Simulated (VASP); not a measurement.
# BN (P6_3mc) in VASP: a series of runs

Runs on BN. Level: LDA. Tasks: single point, relaxation of cell and atoms.

Program: VASP 6.6.1. These are calculated values, not measurements. Logs are shortened: lines on timing, memory, paths and dates and some standing lists are left out, and cuts for length are marked.

## Step 1: The cell of the first run

It takes space group P6_3mc (No. 186, hexagonal). The conventional cell has a = 2.550 Å, b = 2.550 Å, c = 4.210 Å, α = 90.00°, β = 90.00°, γ = 120.00°. Within 2.1 Å of B (site symmetry 3m) lie 4 N at 1.56 to 1.57 Å. N (site symmetry 3m) has 4 B at 1.56 to 1.57 Å within 2.1 Å.

## Step 2: Single point, LDA

Contents of INCAR:

```
SYSTEM = BN
ALGO     = Normal         ! electronic algorithm
EDIFF    = 1E-6           ! SCF threshold, eV
ENCUT    = 600            ! plane-wave cutoff, eV
GGA      = CA             ! functional
GGA_COMPAT= .False.      
ISIF     = 2              ! what is computed and relaxed
ISMEAR   = 0              ! smearing method
LASPH    = .True.         ! aspherical terms in the spheres
LCHARG   = .False.        ! write CHGCAR
LREAL    = .False.        ! projectors in reciprocal space
LWAVE    = .False.        ! write WAVECAR
NBANDS   = 16             ! bands
NELM     = 120            ! most SCF steps
PREC     = Accurate       ! precision mode
SIGMA    = 0.1            ! smearing width, eV
```

Contents of KPOINTS:

```
k-points
0
Gamma
  9 9 4
  0 0 0
```

Contents of POSCAR:

```
BN
1.0
    2.5500000000      0.0000000000      0.0000000000
   -1.2750000000      2.2083647797      0.0000000000
    0.0000000000      0.0000000000      4.2100000000
B N
2 2
Direct
    0.3333333333      0.6666666667      0.0000000000
    0.6666666667      0.3333333333      0.5000000000
    0.3333333333      0.6666666667      0.3740000000
    0.6666666667      0.3333333333      0.8740000000
```

Potentials or basis: VASP PAW LDA potentials, release 64 (B, N).

Run with:

```sh
$ cat potpaw_LDA.64/B/POTCAR potpaw_LDA.64/N/POTCAR > POTCAR
$ mpirun -np 1 vasp_std > vasp.out
```

OUTCAR:

```text
SYSTEM = BN
   EDIFF = 1E-6
   ENCUT = 600
   GGA = CA
   ISIF = 2
   ISMEAR = 0
   LASPH = .True.
   LREAL = .False.
   NELM = 120
   PREC = Accurate

 ion  position               nearest neighbor table
   1  0.333  0.667  0.000-   4 1.56   4 1.56   4 1.56   3 1.57
   2  0.667  0.333  0.500-   3 1.56   3 1.56   3 1.56   4 1.57
   3  0.333  0.667  0.374-   2 1.56   2 1.56   2 1.56   1 1.57
   4  0.667  0.333  0.874-   1 1.56   1 1.56   1 1.56   2 1.57

  LATTYP: Found a hexagonal cell.
 ALAT       =     2.5500000000
 C/A-ratio  =     1.6509803922

  Lattice vectors:

 A1 = (   2.5500000000,   0.0000000000,   0.0000000000)
 A2 = (  -1.2750000000,   2.2083647797,   0.0000000000)
 A3 = (   0.0000000000,   0.0000000000,   4.2100000000)

Analysis of symmetry for initial positions (statically):
=====================================================================
 Subroutine PRICEL returns:
 Original cell was already a primitive cell.

 Routine SETGRP: Setting up the symmetry group for a
 hexagonal supercell.

 Subroutine GETGRP returns: Found 12 space group operations
 (whereof  6 operations were pure point group operations)
 out of a pool of 24 trial point group operations.

The static configuration has the point symmetry C_3v.
 The point group associated with its full space group is C_6v.

Analysis of symmetry for dynamics (positions and initial velocities):
=====================================================================
 Subroutine PRICEL returns:
 Original cell was already a primitive cell.

 Routine SETGRP: Setting up the symmetry group for a
 hexagonal supercell.

 Subroutine GETGRP returns: Found 12 space group operations
 (whereof  6 operations were pure point group operations)
 out of a pool of 24 trial point group operations.

The dynamic configuration has the point symmetry C_3v.
 The point group associated with its full space group is C_6v.

 Subroutine INISYM returns: Found 12 space group operations
 (whereof  6 operations are pure point group operations),
 and found     1 'primitive' translations

----------------------------------------------------------------------------------------

                                     Primitive cell

  volume of cell :      23.7079

  direct lattice vectors                    reciprocal lattice vectors
     2.550000000  0.000000000  0.000000000     0.392156863  0.226411870  0.000000000
    -1.275000000  2.208364780  0.000000000     0.000000000  0.452823741  0.000000000
     0.000000000  0.000000000  4.210000000     0.000000000  0.000000000  0.237529691

  length of vectors
     2.550000000  2.550000000  4.210000000     0.452823741  0.452823741  0.237529691

  position of ions in fractional coordinates (direct lattice)
     0.333333333  0.666666667  0.000000000
     0.666666667  0.333333333  0.500000000
     0.333333333  0.666666667  0.374000000
     0.666666667  0.333333333  0.874000000

  ion indices of the primitive-cell ions
   primitive index   ion index
                 1           1
                 2           2
                 3           3
                 4           4

----------------------------------------------------------------------------------------

 KPOINTS: k-points

Automatic generation of k-mesh.
 Grid dimensions read from file:
 generate k-points for:    9    9    4

 Generating k-lattice:

  Cartesian coordinates                     Fractional coordinates (reciprocal lattice)
     0.043572985  0.025156874  0.000000000     0.111111111  0.000000000  0.000000000
     0.000000000  0.050313749  0.000000000     0.000000000  0.111111111  0.000000000
     0.000000000  0.000000000  0.059382423     0.000000000  0.000000000  0.250000000

  Length of vectors
     0.050313749  0.050313749  0.059382423

  Shift w.r.t. Gamma in fractional coordinates (k-lattice)
     0.000000000  0.000000000  0.000000000

 Subroutine IBZKPT returns following result:
 ===========================================

 Found     36 irreducible k-points:

 Following reciprocal coordinates:
            Coordinates               Weight
  0.000000  0.000000  0.000000      1.000000
  0.111111  0.000000  0.000000      6.000000
  0.222222  0.000000  0.000000      6.000000
  0.333333  0.000000  0.000000      6.000000
  0.444444  0.000000  0.000000      6.000000
  0.111111  0.111111  0.000000      6.000000
[... 16 lines left out ...]
  0.333333  0.222222  0.250000     24.000000
  0.333333  0.333333  0.250000      4.000000
 [... further k-points ...]
   k-points           NKPTS =     36   k-points in BZ     NKDIM =     36   number of bands    NBANDS=     16
   number of dos      NEDOS =    301   number of ions     NIONS =      4
   total plane-waves  NPLWV =  14400
   dimension x,y,z NGX =    20 NGY =   20 NGZ =   36
   dimension x,y,z NGXF=    40 NGYF=   40 NGZF=   72
   ions per type =               2   2
   NGX,Y,Z   is equivalent  to a cutoff of  13.04, 13.04, 14.22 a.u.
   NGXF,Y,Z  is equivalent  to a cutoff of  26.08, 26.08, 28.43 a.u.
 SYSTEM =  BN
   PREC   = accura    normal or accurate (medium, high low for compatibility)
   ISTART =      0    job   : 0-new  1-cont  2-samecut
   ICHARG =      2    charge: 1-file 2-atom 10-const
   ISPIN  =      1    spin polarized calculation?
   LNONCOLLINEAR =      F non collinear calculations
   LSORBIT =      F    spin-orbit coupling
   LASPH  =      T    aspherical Exc in radial PAW
   ENCUT  =  600.0 eV  44.10 Ry    6.64 a.u.   5.09  5.09  8.41*2*pi/ulx,y,z
   NELM   =    120;   NELMIN=  2; NELMDL= -5     # of ELM steps
   EDIFF  = 0.1E-05   stopping-criterion for ELM
   LREAL  =      F    real-space projection
   EDIFFG = 0.1E-04   stopping-criterion for IOM
   NSW    =      0    number of steps for IOM
   IBRION =     -1    ionic relax: 0-MD 1-quasi-New 2-CG
   NFREE  =      0    steps in history (QN), initial steepest desc. (CG)
   ISIF   =      2    stress and relaxation
   ISYM   =      2    0-nonsym 1-usesym 2-fastsym
   POTIM  = 0.5000    time-step for ionic-motion
   TEBEG  =    0.0;   TEEND  =   0.0 temperature during run
   PSTRESS=    0.0 pullay stress
   NELECT =      16.0000    total number of electrons
   NUPDOWN=      -1.0000    fix difference up-down
   EMIN   =  10.00;   EMAX   =-10.00  energy-range for DOS
   EFERMI =   0.00;   METHOD = LEGACY
   ISMEAR =     0;   SIGMA  =   0.10  broadening in eV -4-tet -1-fermi 0-gaus
   EFERMI_NEDOS =   21; number of points for ismear=-14 and -15
   IALGO  =     38    algorithm
   IMIX   =      4    mixing-type and parameters
     AMIX     =   0.40;   BMIX     =  1.00
     AMIX_MAG =   1.60;   BMIX_MAG =  1.00
  volume/ion in A,a.u.               =       5.93        40.00
  Fermi-wavevector in a.u.,A,eV,Ry     =   1.435987  2.713622 28.056005  2.062058
  Thomas-Fermi vector in A             =   2.555225
   LORBIT       =      0    0 simple, 1 ext, 2 COOP (PROOUT), +10 PAW based schemes
   GGA     = CA    functional components
   LHFCALC =     F    Hartree Fock is set to
   AEXX    =    0.0000 exact exchange contribution
   IVDW    =     0    specifies the selected vdW correction
   LEPSILON=     F    determine dielectric tensor
   LRPA    =     F    only Hartree local field effects (RPA)
 non-spin polarized calculation
 Gauss-broadening in eV      SIGMA  =   0.10
  energy-cutoff  :      600.00
  volume of cell :       23.71
 maximum number of plane-waves:       807
   NGX = 11   NGY = 11   NGZ = 17

 number of electron      16.0000001 magnetization

 Free energy of the ion-electron system (eV)
  ---------------------------------------------------
  ext. energy  EPLUGINS =         0.00000000
  ---------------------------------------------------
  free energy    TOTEN  =       -38.74024097 eV

  energy without entropy =      -38.74024097  energy(sigma->0) =      -38.74024097

 E-fermi :   8.0163     XC(G=0): -13.0798

 val. band max:        7.5124197254   @ k =   0.0000   0.0000   0.0000
 cond. band min:      12.4448459919   @ k =   0.3333   0.3333   0.0000
 fundamental gap:      4.9324262666
 Fermi energy:         8.0162879785

 k-point     1 :       0.0000    0.0000    0.0000
  band No.  band energies     occupation
      1     -12.7036      2.00000
      2      -8.4862      2.00000
      3      -3.4133      2.00000
      4       5.3675      2.00000
      5       5.3675      2.00000
      6       7.2087      2.00000
[... 8 lines left out ...]
     15      19.2450      0.00000
     16      23.4648      0.00000

 k-point     2 :       0.1111    0.0000    0.0000
  band No.  band energies     occupation
      1     -12.4355      2.00000
      2      -8.2809      2.00000
      3      -3.1492      2.00000
      4       4.2060      2.00000
      5       4.8884      2.00000
      6       6.5497      2.00000
[... 8 lines left out ...]
     15      19.9955      0.00000
     16      23.0602      0.00000

 k-point     3 :       0.2222    0.0000    0.0000
  band No.  band energies     occupation
      1     -11.6463      2.00000
      2      -7.7211      2.00000
      3      -2.3760      2.00000
      4       1.7280      2.00000
      5       3.9184      2.00000
      6       4.4037      2.00000
[... 8 lines left out ...]
     15      21.7666      0.00000
     16      22.4810      0.00000

 k-point     4 :       0.3333    0.0000    0.0000
  band No.  band energies     occupation
      1     -10.4009      2.00000
      2      -7.0756      2.00000
      3      -1.2064      2.00000
      4      -0.6527      2.00000
      5       2.0506      2.00000
      6       3.0520      2.00000
[... 8 lines left out ...]
     15      23.1770      0.00000
     16      23.6672      0.00000
[... 324 lines left out ...]
 k-point    22 :       0.2222    0.2222    0.2500
  band No.  band energies     occupation
      1      -9.3849      2.00000
      2      -7.3926      2.00000
      3      -0.9928      2.00000
      4       0.1031      2.00000
      5       1.5407      2.00000
      6       1.7342      2.00000
[... 8 lines left out ...]
     15      22.5528      0.00000
     16      23.2916      0.00000

 k-point    23 :       0.3333    0.2222    0.2500
  band No.  band energies     occupation
      1      -8.1141      2.00000
      2      -7.0594      2.00000
      3      -1.7149      2.00000
      4      -0.7276      2.00000
      5       0.3492      2.00000
      6       2.1596      2.00000
[... 8 lines left out ...]
     15      23.0281      0.00000
     16      23.9386      0.00000

 k-point    24 :       0.3333    0.3333    0.2500
  band No.  band energies     occupation
      1      -7.2720      2.00000
      2      -7.2720      2.00000
      3      -1.3885      2.00000
      4      -0.6601      2.00000
      5      -0.6601      2.00000
      6       1.2298      2.00000
[... 8 lines left out ...]
     15      23.7199      0.00000
     16      23.7199      0.00000

 [... further k-points ...]
[... 5 lines left out ...]
  --------------------------------------------------------------------------------------
  -------------------------------------------------------------------------------------
  Total       -1.6673877     -1.6673877     -1.3747907      0.0000000      0.0000000      0.0000000
  in kB     -112.6818794   -112.6818794    -92.9082053      0.0000000      0.0000000      0.0000000
  external PRESSURE =    -106.0906547 kB  Pullay stress =       0.0000000 kB

 VOLUME and BASIS-vectors are now :
 -----------------------------------------------------------------------------
  energy-cutoff  :      600.00
  volume of cell :       23.71
      direct lattice vectors                 reciprocal lattice vectors
     2.550000000  0.000000000  0.000000000     0.392156863  0.226411870  0.000000000
    -1.275000000  2.208364780  0.000000000     0.000000000  0.452823741  0.000000000
     0.000000000  0.000000000  4.210000000     0.000000000  0.000000000  0.237529691

 POSITION                                       TOTAL-FORCE (eV/Angst)
 -----------------------------------------------------------------------------------
     -0.00000      1.47224      0.00000         0.000000     -0.000000     -0.061982
      1.27500      0.73612      2.10500        -0.000000      0.000000     -0.061982
     -0.00000      1.47224      1.57454        -0.000000     -0.000000      0.061982
      1.27500      0.73612      3.67954        -0.000000      0.000000      0.061982
 -----------------------------------------------------------------------------------
    total drift:                                0.000000      0.000000     -0.000524

  FREE ENERGIE OF THE ION-ELECTRON SYSTEM (eV)
  ---------------------------------------------------
  free  energy   TOTEN  =       -38.7402409748 eV

  energy  without entropy=      -38.7402409748  energy(sigma->0) =      -38.74024097
```

Run time: 20 s. Hardware: 1 thread of Intel Xeon 8481C, shared host; peak memory 0.13 GiB.

Results:

| Item | Value |
| --- | --- |
| Free energy | -38.7402 eV |
| Pressure | -10.6 GPa |
| Largest force | 0.062 eV/Å |
| Band gap on the k mesh | 4.93 eV (least direct gap 8.11 eV) |

Forces in eV/Å, atoms in the order of the input:
```
B    0.000  0.000 -0.062
B    0.000  0.000 -0.062
N    0.000  0.000  0.062
N    0.000  0.000  0.062
```

Stress tensor (GPa, compression positive):
```
-11.27   0.00   0.00
  0.00 -11.27   0.00
  0.00   0.00  -9.29
```

Levels at points of the mesh, in eV from the valence-band top:
```
           k point  band 5  band 6  band 7  band 8  band 9  band 10  band 11  band 12
(0.00, 0.00, 0.00)   -2.14   -0.30    0.00    0.00    8.19     8.19     8.55     9.51
(0.00, 0.00, 0.50)   -1.19   -1.19   -1.19   -1.19    9.40     9.40     9.75     9.75
```

Caveat: the cell stands under tension.

## Step 3: Relaxation of cell and atoms, LDA

This run uses another cell than the first one, of 5.75 Å³/atom.

Contents of INCAR:

```
SYSTEM = BN
PREC = Accurate
ENCUT = 600
EDIFF = 1E-7
ISMEAR = 0
SIGMA = 0.02
LREAL = .False.
LASPH = .True.
NELM = 120
ALGO = Normal
ISIF = 3
LWAVE = .False.
LCHARG = .False.
GGA = CA
IBRION = 2
NSW = 100
EDIFFG = -0.002
GGA_COMPAT = .False.
NELMIN = 4
```

Contents of KPOINTS:

```
regular mesh
0
Gamma
  12 12 6
  0 0 0
```

Contents of POSCAR:

```
BN
1.0
    2.5231052628      0.0000000000      0.0000000000
   -1.2615526314      2.1850732540      0.0000000000
    0.0000000000      0.0000000000      4.1752672244
B N
2 2
Direct
    0.3333333333      0.6666666667     -0.0001461616
    0.6666666667      0.3333333333      0.4998538384
    0.3333333333      0.6666666667      0.3741461616
    0.6666666667      0.3333333333      0.8741461616
```

Potentials or basis: VASP PAW LDA potentials, release 64 (B, N).

Run with:

```sh
$ cat potpaw_LDA.64/B/POTCAR potpaw_LDA.64/N/POTCAR > POTCAR
$ mpirun -np 1 vasp_std > vasp.out
```

It took 32 s on 1 thread of Intel Xeon 8481C, shared host; peak memory 0.14 GiB.

The run converged. Its results:

| Quantity | Value |
| --- | --- |
| Free energy | -38.7606 eV |
| Relaxed volume | 5.77 Å³/atom |
| Relaxed cell | a = 2.525 Å, b = 2.525 Å, c = 4.178 Å, α = 90.00°, β = 90.00°, γ = 120.00° |
| Space group after relaxing (to 0.1 Å) | P6_3mc (No. 186) |
| Energy gained by relaxing | 0.0 meV/atom |
| Ionic steps | 3 |
| Pressure after relaxing | 0.0 GPa |
| Band gap on the k mesh | 4.91 eV (least direct gap 8.27 eV) |

The path:
| step | energy change (eV) | largest force (eV/Å) | pressure (GPa) | volume (Å³) |
| --- | --- | --- | --- | --- |
| 1 | 0.0000 | 0.0090 | 0.74 | 23.02 |
| 2 | 0.0000 | 0.0091 | -0.79 | 23.11 |
| 3 | -0.0001 | 0.0002 | 0.00 | 23.06 |

Final structure:
```
CELL_PARAMETERS angstrom
2.52471 0.00000 0.00000
-1.26236 2.18647 0.00000
0.00000 0.00000 4.17768
ATOMIC_POSITIONS crystal
B 0.33333 0.66667 0.99980
B 0.66667 0.33333 0.49980
N 0.33333 0.66667 0.37420
N 0.66667 0.33333 0.87420
```

Levels at points of the mesh, in eV from the valence-band top:
```
           k point  band 6  band 7  band 8  band 9  band 10  band 11
(0.00, 0.00, 0.00)   -0.30    0.00    0.00    8.33     8.33     8.62
(0.50, 0.00, 0.00)   -5.13   -4.59   -2.17    6.70     7.88    10.59
(0.00, 0.00, 0.50)   -1.21   -1.21   -1.21    9.68     9.68     9.92
(0.50, 0.00, 0.50)   -3.88   -3.67   -3.67    6.57     6.57    10.13
```

## Step 4: Single point, LDA

This run uses another cell than the first one, of 5.75 Å³/atom.

Contents of INCAR:

```
PREC = Accurate ; ENCUT = 600
EDIFF = 1E-6 ; ISMEAR = 0
SIGMA = 0.02 ; LREAL = False
LASPH = True ; NELM = 120
ALGO = Normal ; ISIF = 2
LWAVE = False ; LCHARG = True
LELF = True ; LVHAR = True
NBANDS = 16 ; GGA_COMPAT = False
```

Contents of KPOINTS:

```
Automatic mesh
0
Gamma
  12 12 6
```

Contents of POSCAR:

```
BN
1.0
    2.5226838127      0.0000000000      0.0000000000
   -1.2613419063      2.1847082675      0.0000000000
    0.0000000000      0.0000000000      4.1743408186
B N
2 2
Direct
    0.3333333333      0.6666666667     -0.0002028328
    0.6666666667      0.3333333333      0.4997971672
    0.3333333333      0.6666666667      0.3742028328
    0.6666666667      0.3333333333      0.8742028328
```

Run with:

```sh
$ cat potpaw_LDA.64/B/POTCAR potpaw_LDA.64/N/POTCAR > POTCAR
$ mpirun -np 1 vasp_std > vasp.out
```

Wall time 33 s (1 thread of Intel Xeon 8481C, shared host); peak memory 0.14 GiB.

Results (log left out):

* Free energy: -38.7604 eV
* Pressure: 1.0 GPa
* Largest force: 0.003 eV/Å
* Band gap on the k mesh: 4.90 eV (least direct gap 8.28 eV)

Forces on the atoms (eV/Å):
```
B    0.000  0.000  0.003
B    0.000  0.000  0.003
N    0.000  0.000 -0.003
N    0.000  0.000 -0.003
```

Levels at points of the mesh, in eV from the valence-band top:
```tsv
k point	band 5	band 6	band 7	band 8	band 9	band 10	band 11	band 12
(0.00, 0.00, 0.00)	-2.19	-0.30	0.00	0.00	8.34	8.34	8.63	9.94
(0.50, 0.00, 0.00)	-7.06	-5.14	-4.60	-2.18	6.71	7.88	10.60	11.66
(0.00, 0.00, 0.50)	-1.21	-1.21	-1.21	-1.21	9.71	9.71	9.94	9.94
(0.50, 0.00, 0.50)	-3.89	-3.89	-3.67	-3.67	6.58	6.58	10.15	10.15
```

A k mesh can miss the band edges.

## Step 5: The runs side by side

```csv
task,cell,k mesh,smearing,gap on the mesh (eV),pressure (GPa)
single point,"a = 2.550, b = 2.550, c = 4.210 Å, angles 90.0, 90.0, 120.0°, 4 atoms, atomic positions A",9 × 9 × 4,gaussian 0.1 eV,4.93,-10.6
relaxation of cell and atoms,"relaxed from a = 2.523, b = 2.523, c = 4.175 Å, angles 90.0, 90.0, 120.0°, 4 atoms, atomic positions B",12 × 12 × 6,gaussian 0.02 eV,4.91,0.0
single point,"a = 2.523, b = 2.523, c = 4.174 Å, angles 90.0, 90.0, 120.0°, 4 atoms, atomic positions B",12 × 12 × 6,gaussian 0.02 eV,4.90,1.0
```

Alike in all rows: level LDA; potentials or basis VASP PAW LDA potentials, release 64 (B, N); no spin polarisation; cutoff (eV) 600.

Caveats: the cell stands under tension (at least some runs).

Total energies depend on the potentials used, so only differences within one code and one set of settings carry meaning.
